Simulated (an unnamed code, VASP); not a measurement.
# N: VASP beside the unnamed code

```
CELL_PARAMETERS angstrom
3.62149 0.01709 0.02352
-1.79594 3.09796 0.01967
0.03817 0.05890 5.76166
ATOMIC_POSITIONS crystal
N 0.31635 0.65299 0.25338
N 0.68365 0.34701 0.74662
```

Change from the starting cell: all atoms moved at random, cell strained at random.

Alike in both runs: task single point; functional PBEsol; k mesh 12 × 12 × 6; occupations gaussian, width 0.1 eV; no spin polarisation.

```csv
,VASP,unnamed code
version,VASP 6.6.1,unnamed code
potentials or method,"VASP PAW PBE potentials, release 64 (N)","scalar-relativistic, plane waves, PAW"
plane-wave cutoff (eV),520,420
valence electrons in the cell,10,10
```

|  | VASP | unnamed code | unnamed code less VASP |
| --- | --- | --- | --- |
| gap on the k mesh at the Fermi level (eV) | none | none | - |
| pressure (GPa) | -8.4 | -8.3 | +0.07 |
| traceless stress, the component that is largest in VASP (GPa) | -0.36 | -0.36 | -0.001 |
| rms of the force components (eV/Å) | 0.082 | 0.082 | -0.0002 |

VASP's potentials were made for PBE, not for PBEsol. Atom by atom the forces differ by 0.000 eV/Å (rms over components). A gap of «none» marks a metal or a gap that the smearing closes. With one functional, cell and mesh, what is left measures potentials, basis and numerics.

How long it took:

|  | VASP | unnamed code |
| --- | --- | --- |
| wall time | not given | 26 s |
| run on | 1 core | 1 thread |
| processor | virtual AMD Turin | not recorded |
| launch command | `mpirun -np 1 vasp_std > vasp.out` | `dft run input.yaml --threads 1 --pin off --max-ram 1331MiB --backend cpu --events-out ev --progress --plain --runs-dir out` |

Each run was timed once on a host shared with other jobs, which can slow it. A run may also have computed things that aren't shown. The unnamed code was a development build.
